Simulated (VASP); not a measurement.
# Al12C in VASP: relaxation of the atoms with PBE

Aim: the relaxation of the atoms of Al12C with PBE.

All numbers are computed with VASP 6.6.1; they aren't measurements. Logs are shortened: lines on timing, memory, paths and dates and some standing lists are left out, and cuts for length are marked.

## (1) The cell of the first run

The cell holds a slab with vacuum, 13 atoms: a = 5.714 Å, b = 5.714 Å, c = 20.102 Å, α = 90.00°, β = 90.00°, γ = 120.00°.

## (2) Relaxation of the atoms, PBE

File INCAR:

```
SYSTEM = Al12C
ALGO     = Normal         ! electronic algorithm
DIPOL    = 0.5 0.5 0.326
EDIFF    = 1E-7           ! SCF threshold, eV
EDIFFG   = -0.025         ! ionic threshold
ENCUT    = 520            ! plane-wave cutoff, eV
GGA      = PE             ! functional
GGA_COMPAT= .False.      
IBRION   = 2              ! ionic algorithm
IDIPOL   = 3            
ISIF     = 2              ! what is computed and relaxed
ISMEAR   = 0              ! smearing method
LASPH    = .True.         ! aspherical terms in the spheres
LCHARG   = .False.        ! write CHGCAR
LDIPOL   = .True.       
LREAL    = .False.        ! projectors in reciprocal space
LWAVE    = .False.        ! write WAVECAR
NELM     = 120            ! most SCF steps
NELMDL   = -8           
NELMIN   = 4            
NSW      = 36             ! ionic steps
PREC     = Accurate       ! precision mode
SIGMA    = 0.1            ! smearing width, eV
```

File KPOINTS:

```
k-points
0
Gamma
  6 6 1
  0 0 0
```

File POSCAR:

```
Al12C
1.0
    5.7143028096      0.0000000000      0.0000000000
   -2.8571514048      4.9487313980      0.0000000000
    0.0000000000      0.0000000000     20.1016424764
Al C
12 1
Selective dynamics
Direct
    0.3333333333      0.1666666667      0.1989887147  F F F
    0.3333333333      0.6666666667      0.1989887147  F F F
    0.8333333333      0.1666666667      0.1989887147  F F F
    0.8333333333      0.6666666667      0.1989887147  F F F
    0.1666666667      0.3333333333      0.3134533099  F F F
    0.1666666667      0.8333333333      0.3134533099  F F F
    0.6666666667      0.3333333333      0.3134533099  F F F
    0.6666666667      0.8333333333      0.3134533099  F F F
    0.0000000000      0.0000000000      0.4279074452  F F F
    0.0000000000      0.5000000000      0.4279074452  F F F
    0.5000000000      0.0000000000      0.4279074452  F F F
    0.5000000000      0.5000000000      0.4279074452  F F F
    0.1666666667      0.3333333333      0.4726636343  F F T
```

Potentials or basis: VASP PAW PBE potentials, release 64 (Al, C).

Started as:

```
> cat potpaw_PBE.64/Al/POTCAR potpaw_PBE.64/C/POTCAR > POTCAR
> mpirun -np 1 vasp_std > vasp.out
```

OUTCAR:

```text
SYSTEM = Al12C
   EDIFF = 1E-7
   EDIFFG = -0.025
   ENCUT = 520
   GGA = PE
   IBRION = 2
   ISIF = 2
   ISMEAR = 0
   LASPH = .True.
   LREAL = .False.
   NELM = 120
   NELMDL = -8
   NELMIN = 4
   NSW = 36
   PREC = Accurate

 ion  position               nearest neighbor table
   1  0.333  0.167  0.199-   5 2.83   6 2.83   7 2.83   4 2.86   2 2.86   2 2.86   4 2.86   3 2.86
                             3 2.86
   2  0.333  0.667  0.199-   6 2.83   5 2.83   8 2.83   3 2.86   1 2.86   1 2.86   3 2.86   4 2.86
                             4 2.86
   3  0.833  0.167  0.199-   7 2.83   8 2.83   5 2.83   4 2.86   2 2.86   4 2.86   2 2.86   1 2.86
                             1 2.86
   4  0.833  0.667  0.199-   8 2.83   7 2.83   6 2.83   3 2.86   1 2.86   3 2.86   1 2.86   2 2.86
                             2 2.86
   5  0.167  0.333  0.313-   9 2.83  12 2.83  10 2.83   1 2.83   2 2.83   3 2.83   8 2.86   6 2.86
                             6 2.86   8 2.86   7 2.86   7 2.86
   6  0.167  0.833  0.313-  10 2.83  11 2.83   9 2.83   2 2.83   1 2.83   4 2.83   7 2.86   5 2.86
                             5 2.86   7 2.86   8 2.86   8 2.86
   7  0.667  0.333  0.313-  11 2.83  10 2.83  12 2.83   3 2.83   4 2.83   1 2.83   8 2.86   6 2.86
                             8 2.86   6 2.86   5 2.86   5 2.86
   8  0.667  0.833  0.313-  12 2.83   9 2.83  11 2.83   4 2.83   3 2.83   2 2.83   7 2.86   5 2.86
                             7 2.86   5 2.86   6 2.86   6 2.86
   9  0.000  0.000  0.428-  13 1.88   5 2.83   8 2.83   6 2.83  12 2.86  10 2.86  10 2.86  12 2.86
                            11 2.86  11 2.86
  10  0.000  0.500  0.428-  13 1.88   6 2.83   7 2.83   5 2.83  11 2.86   9 2.86   9 2.86  11 2.86
                            12 2.86  12 2.86
  11  0.500  0.000  0.428-   7 2.83   6 2.83   8 2.83  10 2.86  12 2.86  12 2.86  10 2.86   9 2.86
                             9 2.86
  12  0.500  0.500  0.428-  13 1.88   8 2.83   5 2.83   7 2.83  11 2.86   9 2.86  11 2.86   9 2.86
                            10 2.86  10 2.86
  13  0.167  0.333  0.473-   9 1.88  12 1.88  10 1.88

  LATTYP: Found a hexagonal cell.
 ALAT       =     5.7143028096
 C/A-ratio  =     3.5177769093

  Lattice vectors:

 A1 = (   5.7143028096,   0.0000000000,   0.0000000000)
 A2 = (  -2.8571514048,   4.9487313980,   0.0000000000)
 A3 = (   0.0000000000,   0.0000000000,  20.1016424764)

Analysis of symmetry for initial positions (statically):
=====================================================================
 Subroutine PRICEL returns:
 Original cell was already a primitive cell.

 Routine SETGRP: Setting up the symmetry group for a
 hexagonal supercell.

 Subroutine GETGRP returns: Found  6 space group operations
 (whereof  2 operations were pure point group operations)
 out of a pool of 24 trial point group operations.

[... 155 lines left out ...]
     AMIX_MAG =   1.60;   BMIX_MAG =  1.00
  volume/ion in A,a.u.               =      43.73       295.08
  Fermi-wavevector in a.u.,A,eV,Ry     =   0.675873  1.277215  6.215205  0.456805
  Thomas-Fermi vector in A             =   1.753019
   LORBIT       =      0    0 simple, 1 ext, 2 COOP (PROOUT), +10 PAW based schemes
   GGA     = PE    functional components
   LHFCALC =     F    Hartree Fock is set to
   AEXX    =    0.0000 exact exchange contribution
   IVDW    =     0    specifies the selected vdW correction
   LEPSILON=     F    determine dielectric tensor
   LRPA    =     F    only Hartree local field effects (RPA)
 conjugate gradient relaxation of ions
 non-spin polarized calculation
 Gauss-broadening in eV      SIGMA  =   0.10
  energy-cutoff  :      520.00
  volume of cell :      568.45
 maximum number of plane-waves:     15351
   NGX = 21   NGY = 21   NGZ = 75

 dipolmoment           0.000000      0.000000     -0.214103 electrons x Angstroem

--------------------------------------- Ionic step        1  -------------------------------------------

 number of electron      40.0000000 magnetization

 Free energy of the ion-electron system (eV)
  ---------------------------------------------------
  ext. energy  EPLUGINS =         0.00000000
  ---------------------------------------------------
  free energy    TOTEN  =       -49.31405359 eV

  energy without entropy =      -49.27733585  energy(sigma->0) =      -49.29569472

------------------------ aborting loop because EDIFF is reached ----------------------------------------

  FORCE on cell =-STRESS in cart. coord.  units (eV):
  Direction    XX          YY          ZZ          XY          YZ          ZX
  --------------------------------------------------------------------------------------
  -------------------------------------------------------------------------------------
  Total       -1.0639540     -1.0639540      3.7194620     -0.0000000      0.0000000      0.0000000
  in kB       -2.9987812     -2.9987812     10.4833969     -0.0000000      0.0000000      0.0000000
  external PRESSURE =       1.4952782 kB  Pullay stress =       0.0000000 kB
[... 81 lines left out ...]
--------------------------------------- Ionic step        3  -------------------------------------------

 number of electron      40.0000000 magnetization

 dipolmoment           0.000000      0.000000      0.154244 electrons x Angstroem

 Free energy of the ion-electron system (eV)
  ---------------------------------------------------
  ext. energy  EPLUGINS =         0.00000000
  ---------------------------------------------------
  free energy    TOTEN  =       -49.33651710 eV

  energy without entropy =      -49.29966528  energy(sigma->0) =      -49.31809119

 E-fermi :  -0.0847     XC(G=0):  -4.5347

 val. band max:       -0.1052630259   @ k =   0.5000   0.0000   0.0000
 cond. band min:      -0.0830283817   @ k =   0.1667   0.0000   0.0000
 fundamental gap:      0.0222346442
 Fermi energy:        -0.0846574075

 k-point     1 :       0.0000    0.0000    0.0000
  band No.  band energies     occupation
      1     -11.5547      2.00000
      2     -10.2267      2.00000
      3      -8.1719      2.00000
      4      -5.6915      2.00000
      5      -5.0264      2.00000
      6      -5.0264      2.00000
[... 199 lines left out ...]
     26       2.6183      0.00000
     27       2.6719      0.00000

------------------------ aborting loop because EDIFF is reached ----------------------------------------

 vacuum level on the upper side and lower side of the slab       (xc-potential included)         0.451        -0.509

  FORCE on cell =-STRESS in cart. coord.  units (eV):
  Direction    XX          YY          ZZ          XY          YZ          ZX
  --------------------------------------------------------------------------------------
  -------------------------------------------------------------------------------------
  Total       -2.1205666     -2.1205666      3.1744456      0.0000000     -0.0000000      0.0000000
  in kB       -5.9768701     -5.9768701      8.9472547      0.0000000     -0.0000000      0.0000000
  external PRESSURE =      -1.0021618 kB  Pullay stress =       0.0000000 kB
[... 28 lines left out ...]
  FREE ENERGIE OF THE ION-ELECTRON SYSTEM (eV)
  ---------------------------------------------------
  free  energy   TOTEN  =       -49.3365170952 eV

  energy  without entropy=      -49.2996652850  energy(sigma->0) =      -49.31809119

 reached required accuracy - stopping structural energy minimisation

 vacuum level on the upper side and lower side of the slab         5.017         4.031
```

OSZICAR:

```text
N       E                     dE             d eps       ncg     rms          rms(c)
DAV:   1     0.171805800506E+03    0.17181E+03   -0.12728E+04   378   0.106E+03
DAV:   2    -0.337283089255E+02   -0.20553E+03   -0.20072E+03   507   0.185E+02
DAV:   3    -0.543139595707E+02   -0.20586E+02   -0.20162E+02   601   0.529E+01
[... 62 lines left out ...]
DAV:  14    -0.493365153299E+02   -0.22543E-05   -0.25870E-07   330   0.136E-03    0.282E-04
DAV:  15    -0.493365163080E+02   -0.97805E-06   -0.11554E-07   320   0.100E-03    0.311E-04
DAV:  16    -0.493365169241E+02   -0.61611E-06   -0.92892E-08   298   0.763E-04    0.181E-04
DAV:  17    -0.493365170267E+02   -0.10260E-06   -0.98818E-09   272   0.394E-04    0.969E-05
DAV:  18    -0.493365170952E+02   -0.68473E-07   -0.53756E-09   227   0.328E-04
   3 F= -.49336517E+02 E0= -.49318091E+02  d E =-.224635E-01
```

CONTCAR:

```text
Al12C
   1.00000000000000
     5.7143028096000004    0.0000000000000000    0.0000000000000000
    -2.8571514048000002    4.9487313979999996    0.0000000000000000
     0.0000000000000000    0.0000000000000000   20.1016424763999986
  Al              C
    12     1
Selective dynamics
Direct
[... 16 lines left out ...]
  0.00000000E+00  0.00000000E+00  0.00000000E+00
  0.00000000E+00  0.00000000E+00  0.00000000E+00
  0.00000000E+00  0.00000000E+00  0.00000000E+00
  0.00000000E+00  0.00000000E+00  0.00000000E+00
  0.00000000E+00  0.00000000E+00  0.00000000E+00
  0.00000000E+00  0.00000000E+00  0.00000000E+00
  0.00000000E+00  0.00000000E+00  0.00000000E+00
  0.00000000E+00  0.00000000E+00  0.00000000E+00
  0.00000000E+00  0.00000000E+00  0.00000000E+00
  0.00000000E+00  0.00000000E+00  0.00000000E+00
  0.00000000E+00  0.00000000E+00  0.00000000E+00
```

It took 12 min on 1 thread of Intel Xeon Platinum 8488C (Sapphire Rapids), shared host; peak memory 0.66 GiB.

Results:

```yaml
Free_energy: -49.3365 eV
Energy_gained_by_relaxing: 1.7 meV/atom
Ionic_steps: 3
Band_gap_on_the_k_mesh: zero (bands 20 and 21 overlap by 0.31 eV)
```

The path:
```csv
step,energy change (eV),largest force on free atoms (eV/Å),pressure (GPa)
1,0.0000,0.6279,0.15
2,-0.0150,0.3619,0.04
3,-0.0225,0.0028,-0.10
```

Final structure:
```
CELL_PARAMETERS angstrom
5.71430 0.00000 0.00000
-2.85715 4.94873 0.00000
0.00000 0.00000 20.10164
ATOMIC_POSITIONS crystal
Al 0.33333 0.16667 0.19899
Al 0.33333 0.66667 0.19899
Al 0.83333 0.16667 0.19899
Al 0.83333 0.66667 0.19899
Al 0.16667 0.33333 0.31345
Al 0.16667 0.83333 0.31345
Al 0.66667 0.33333 0.31345
Al 0.66667 0.83333 0.31345
Al 0.00000 0.00000 0.42791
Al 0.00000 0.50000 0.42791
Al 0.50000 0.00000 0.42791
Al 0.50000 0.50000 0.42791
C 0.16667 0.33333 0.47622
```

Levels at points of the mesh, in eV from the Fermi level:
| k point | band 18 | band 19 | band 20 | band 21 | band 22 | band 23 |
| --- | --- | --- | --- | --- | --- | --- |
| (0.00, 0.00, 0.00) | -1.57 | -1.57 | -0.63 | -0.33 | -0.12 | -0.12 |
| (0.50, 0.00, 0.00) | -0.50 | -0.28 | -0.02 | 0.22 | 0.40 | 1.25 |

The gap in the log of VASP goes by the Fermi energy; the results here count the filled bands.